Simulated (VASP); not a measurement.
# HfO2 (Fm-3m) in VASP: single point with PBE0

Aim: the single point of HfO2 with PBE0.

All numbers are computed with VASP 6.6.1; they aren't measurements. Logs are shortened: lines on timing, memory, paths and dates and some standing lists are left out, and cuts for length are marked.

### Step 1. The cell of the first run

The structure is cubic, space group Fm-3m (No. 225). Conventional cell: a = 5.058 Å, b = 5.058 Å, c = 5.058 Å, α = 90.00°, β = 90.00°, γ = 90.00°. Within 2.9 Å of Hf (site symmetry m-3m) lie 8 O at 2.19 Å. O (site symmetry -43m) has 4 Hf at 2.19 Å and 6 O at 2.53 Å within 2.9 Å.

### Step 2. Single point, PBE0

POSCAR reads:

```
HfO2
1.0
    0.0000000000      2.5291823175      2.5291823175
    2.5291823175      0.0000000000      2.5291823175
    2.5291823175      2.5291823175      0.0000000000
Hf O
1 2
Direct
    0.0000000000      0.0000000000      0.0000000000
    0.2500000000      0.2500000000      0.2500000000
    0.7500000000      0.7500000000      0.7500000000
```

INCAR.step1 reads:

```
SYSTEM = HfO2
PREC = Accurate
ENCUT = 520
EDIFF = 1E-5
ISMEAR = 0
SIGMA = 0.01
LREAL = .FALSE.
LASPH = .TRUE.
NELM = 120
ALGO = Normal
ISIF = 2
LWAVE = .TRUE.
LCHARG = .FALSE.
NBANDS = 18
GGA = PE
GGA_COMPAT = .FALSE.
```

INCAR.step2 reads:

```
SYSTEM = HfO2
PREC = Accurate
ENCUT = 520
EDIFF = 1E-6
ISMEAR = 0
SIGMA = 0.01
LREAL = .FALSE.
LASPH = .TRUE.
NELM = 120
ALGO = Normal
ISIF = 2
LWAVE = .FALSE.
LCHARG = .FALSE.
GGA = PE
LHFCALC = .TRUE.
AEXX = 0.25
PRECFOCK = Normal
NBANDS = 18
ISTART = 1
GGA_COMPAT = .FALSE.
```

KPOINTS reads:

```
Automatic mesh
0
G
  6 6 6
  0 0 0
```

Potentials or basis: VASP PAW PBE potentials, release 64 (Hf_pv, O).

On the command line:

```bash
> cat potpaw_PBE.64/Hf_pv/POTCAR potpaw_PBE.64/O/POTCAR > POTCAR
> cp INCAR.step1 INCAR
> mpirun -np 1 vasp_std > vasp.out
> cp INCAR.step2 INCAR
> mpirun -np 1 vasp_std > vasp.out
```

OUTCAR:

```text
SYSTEM = HfO2
   PREC = Accurate
   ENCUT = 520
   EDIFF = 1E-6
   ISMEAR = 0
   LREAL = .FALSE.
   LASPH = .TRUE.
   NELM = 120
   ISIF = 2
   GGA = PE
   LHFCALC = .TRUE.
   AEXX = 0.25
   PRECFOCK = Normal
   ISTART = 1

 ion  position               nearest neighbor table
   1  0.000  0.000  0.000-   3 2.19   3 2.19   3 2.19   2 2.19   3 2.19   2 2.19   2 2.19   2 2.19

   2  0.250  0.250  0.250-   1 2.19   1 2.19   1 2.19   1 2.19
   3  0.750  0.750  0.750-   1 2.19   1 2.19   1 2.19   1 2.19

  LATTYP: Found a face centered cubic cell.
 ALAT       =     5.0583646350

  Lattice vectors:

 A1 = (   0.0000000000,   2.5291823175,   2.5291823175)
 A2 = (   2.5291823175,   0.0000000000,   2.5291823175)
 A3 = (   2.5291823175,   2.5291823175,   0.0000000000)

Analysis of symmetry for initial positions (statically):
=====================================================================
 Subroutine PRICEL returns:
 Original cell was already a primitive cell.

 Routine SETGRP: Setting up the symmetry group for a
 face centered cubic supercell.

 Subroutine GETGRP returns: Found 48 space group operations
 (whereof 48 operations were pure point group operations)
 out of a pool of 48 trial point group operations.

The static configuration has the point symmetry O_h .

Analysis of symmetry for dynamics (positions and initial velocities):
=====================================================================
 Subroutine PRICEL returns:
 Original cell was already a primitive cell.

 Routine SETGRP: Setting up the symmetry group for a
 face centered cubic supercell.

 Subroutine GETGRP returns: Found 48 space group operations
 (whereof 48 operations were pure point group operations)
 out of a pool of 48 trial point group operations.

The dynamic configuration has the point symmetry O_h .

 Subroutine INISYM returns: Found 48 space group operations
 (whereof 48 operations are pure point group operations),
 and found     1 'primitive' translations

----------------------------------------------------------------------------------------

                                     Primitive cell

  volume of cell :      32.3572

  direct lattice vectors                    reciprocal lattice vectors
     0.000000000  2.529182318  2.529182318    -0.197692352  0.197692352  0.197692352
     2.529182318  0.000000000  2.529182318     0.197692352 -0.197692352  0.197692352
     2.529182318  2.529182318  0.000000000     0.197692352  0.197692352 -0.197692352

  length of vectors
[... 85 lines left out ...]
   PSTRESS=    0.0 pullay stress
   NELECT =      22.0000    total number of electrons
   NUPDOWN=      -1.0000    fix difference up-down
   EMIN   =  10.00;   EMAX   =-10.00  energy-range for DOS
   EFERMI =   0.00;   METHOD = LEGACY
   ISMEAR =     0;   SIGMA  =   0.01  broadening in eV -4-tet -1-fermi 0-gaus
   EFERMI_NEDOS =   21; number of points for ismear=-14 and -15
   IALGO  =     38    algorithm
   IMIX   =      1    mixing-type and parameters
     AMIX     =   0.40;   BMIX     =  1.00
     AMIX_MAG =   1.60;   BMIX_MAG =  1.00
  volume/ion in A,a.u.               =      10.79        72.79
  Fermi-wavevector in a.u.,A,eV,Ry     =   1.439546  2.720348 28.195259  2.072293
  Thomas-Fermi vector in A             =   2.558390
   LORBIT       =      0    0 simple, 1 ext, 2 COOP (PROOUT), +10 PAW based schemes
   GGA     = PE    functional components
   LHFCALC =     T    Hartree Fock is set to
   PRECFOCK=normal    Normal, Fast or Accurate (Low or Medium for compatibility)
   ENCUT4O =  -1.0   cutoff for four orbital integrals eV
   NKREDX  =     1    reduce k-point grid by
   NKREDY  =     1    reduce k-point grid by
   NKREDZ  =     1    reduce k-point grid by
   AEXX    =    0.2500 exact exchange contribution
   HFSCREEN=    0.0000 screening length (either q_TF or 0.3 A-1)
   HFSCREENC=   0.0000 screening length for correlation (either q_TF or 0.3 A-1)
   ENCUTFOCK=  -1.0 apply spherical cutoff to Coloumb kernel
   IVDW    =     0    specifies the selected vdW correction
   LEPSILON=     F    determine dielectric tensor
   LRPA    =     F    only Hartree local field effects (RPA)
 non-spin polarized calculation
 Gauss-broadening in eV      SIGMA  =   0.01
  energy-cutoff  :      520.00
  volume of cell :       32.36
 maximum number of plane-waves:       893
 NGX is ok and might be reduce to    28
  NGX = 20; NGY = 20; NGZ = 20

 number of electron      21.9999992 magnetization

 Free energy of the ion-electron system (eV)
  ---------------------------------------------------
  ext. energy  EPLUGINS =         0.00000000
  ---------------------------------------------------
  free energy    TOTEN  =       -38.40421312 eV

  energy without entropy =      -38.40421312  energy(sigma->0) =      -38.40421312

 E-fermi :   2.9863     XC(G=0):  -9.3260

 val. band max:        2.9101921812   @ k =   0.5000   0.5000   0.0000
 cond. band min:       9.0327088040   @ k =   0.5000   0.5000   0.0000
 fundamental gap:      6.1225166229
 Fermi energy:         2.9862694266

 k-point     1 :       0.0000    0.0000    0.0000
  band No.  band energies     occupation
      1     -28.2807      2.00000
      2     -28.2807      2.00000
      3     -28.2807      2.00000
      4     -17.6168      2.00000
      5     -14.3730      2.00000
      6      -2.9494      2.00000
[... 313 lines left out ...]
      5     -15.3538      2.00000
      6      -3.4729      2.00000
[... 10 lines left out ...]
     17      18.5981      0.00000
     18      19.3572      0.00000

------------------------ aborting loop because EDIFF is reached ----------------------------------------

  FORCE on cell =-STRESS in cart. coord.  units (eV):
  Direction    XX          YY          ZZ          XY          YZ          ZX
  --------------------------------------------------------------------------------------
  -------------------------------------------------------------------------------------
  Total       -1.0562930     -1.0562930     -1.0562930      0.0000000      0.0000000      0.0000000
  in kB      -52.3027581    -52.3027581    -52.3027581      0.0000000      0.0000000      0.0000000
  external PRESSURE =     -52.3027581 kB  Pullay stress =       0.0000000 kB

 VOLUME and BASIS-vectors are now :
 -----------------------------------------------------------------------------
  energy-cutoff  :      520.00
  volume of cell :       32.36
      direct lattice vectors                 reciprocal lattice vectors
     0.000000000  2.529182318  2.529182318    -0.197692352  0.197692352  0.197692352
     2.529182318  0.000000000  2.529182318     0.197692352 -0.197692352  0.197692352
     2.529182318  2.529182318  0.000000000     0.197692352  0.197692352 -0.197692352

 POSITION                                       TOTAL-FORCE (eV/Angst)
 -----------------------------------------------------------------------------------
      0.00000      0.00000      0.00000         0.000000      0.000000      0.000000
      1.26459      1.26459      1.26459         0.000000      0.000000      0.000000
      3.79377      3.79377      3.79377        -0.000000     -0.000000     -0.000000
 -----------------------------------------------------------------------------------
    total drift:                               -0.000000     -0.000000     -0.000000

  FREE ENERGIE OF THE ION-ELECTRON SYSTEM (eV)
  ---------------------------------------------------
  free  energy   TOTEN  =       -38.4042131232 eV

  energy  without entropy=      -38.4042131232  energy(sigma->0) =      -38.40421312
```

OUTCAR.step1:

```text
SYSTEM = HfO2
   PREC = Accurate
   ENCUT = 520
   EDIFF = 1E-5
   ISMEAR = 0
   LREAL = .FALSE.
   LASPH = .TRUE.
   NELM = 120
[... 550 lines left out ...]
      0.00000      0.00000      0.00000        -0.000000      0.000000     -0.000000
      1.26459      1.26459      1.26459        -0.000000     -0.000000     -0.000000
      3.79377      3.79377      3.79377         0.000000      0.000000      0.000000
 -----------------------------------------------------------------------------------
    total drift:                                0.000000      0.000000      0.000000

  FREE ENERGIE OF THE ION-ELECTRON SYSTEM (eV)
  ---------------------------------------------------
  free  energy   TOTEN  =       -30.2459935672 eV

  energy  without entropy=      -30.2459935672  energy(sigma->0) =      -30.24599357
```

It took 44 min on 1 thread of Intel Xeon 8259CL, shared host; peak memory 0.18 GiB.

Results:

```yaml
Free_energy: -38.4042 eV
Pressure: -5.2 GPa
Band_gap_on_the_k_mesh: 6.12 eV
```

Caveat: the cell stands under tension; the PAW data sets were made with another functional, which shifts forces and pressure a little; spin-orbit coupling is left out, which moves the levels of the heavy elements. A k mesh can miss the band edges.
